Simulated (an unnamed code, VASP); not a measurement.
# Two plane-wave programs on CsBr

File INCAR:

```
PREC     = Accurate       # precision mode
ENCUT    = 500            # plane-wave cutoff, eV
EDIFF    = 1E-6           # SCF threshold, eV
ISMEAR   = 0              # smearing method
SIGMA    = 0.01           # smearing width, eV
LREAL    = False          # projectors in reciprocal space
LASPH    = True           # aspherical terms in the spheres
NELM     = 120            # most SCF steps
ALGO     = Normal         # electronic algorithm
ISIF     = 2              # what is computed and relaxed
LWAVE    = False          # write WAVECAR
LCHARG   = False          # write CHGCAR
GGA      = PE             # functional
NBANDS   = 15             # bands
GGA_COMPAT= False
```

File KPOINTS:

```
Automatic mesh
0
Gamma
  4 4 4
```

Contents of POSCAR:

```
CsBr
1.0
    0.0000000000      4.0917654322      4.0917654322
    4.0917654322      0.0000000000      4.0917654322
    4.0917654322      4.0917654322      0.0000000000
Cs Br
1 1
Direct
    0.0000000000      0.0000000000      0.0000000000
    0.2500000000      0.2500000000      0.2500000000
```

Input for the unnamed code:

```yaml
crystal:
  lattice:
    - [0.0, 4.0917654322, 4.0917654322]
    - [4.0917654322, 0.0, 4.0917654322]
    - [4.0917654322, 4.0917654322, 0.0]
  atoms:
    - { symbol: Cs, position: [0.0, 0.0, 0.0] }
    - { symbol: Br, position: [0.25, 0.25, 0.25] }
kpoints:
  mp_grid: { grid: [4, 4, 4] }
hamiltonian:
  xc: pbe
scf:
  occupations: { method: fixed }
  n_extra_bands: 4
  mixing: { preconditioner: resta }
output:
  forces: true
  stress: true
  eigenvalues: true
```

Alike in both runs: task single point; functional PBE; k mesh 4 × 4 × 4; no spin polarisation.

|  | VASP | unnamed code |
| --- | --- | --- |
| version | VASP 6.6.1 | unnamed code |
| potentials or method | VASP PAW PBE potentials, release 64 (Cs_sv, Br) | plane waves |
| plane-wave cutoff (eV) | 500 | 420 |
| occupations | gaussian, width 0.01 eV | fixed |
| valence electrons in the cell | 16 | 16 |

```csv
,VASP,unnamed code,unnamed code less VASP
gap on the k mesh at the Fermi level (eV),3.97,3.97,+0.002
pressure (GPa),0.0,0.0,-0.01
```

Neither program's run includes spin-orbit coupling.

Time and hardware:

|  | unnamed code | VASP |
| --- | --- | --- |
| wall time | 1.1 s | not given |
| run on | 4 threads | 1 core |
| processor | Intel Xeon Platinum 8259CL (Skylake/Cascade Lake) | Intel Xeon 8259CL |
| launch command | `dft run input.yaml --threads 4 --pin off --max-ram 3686MiB --backend cpu --events-out ev --progress --plain --runs-dir out` | `mpirun -np 1 vasp_std > vasp.out` |

Each run was timed once on a host shared with other jobs, which can slow it. A time includes anything else that the run computed. The unnamed code was a development build.
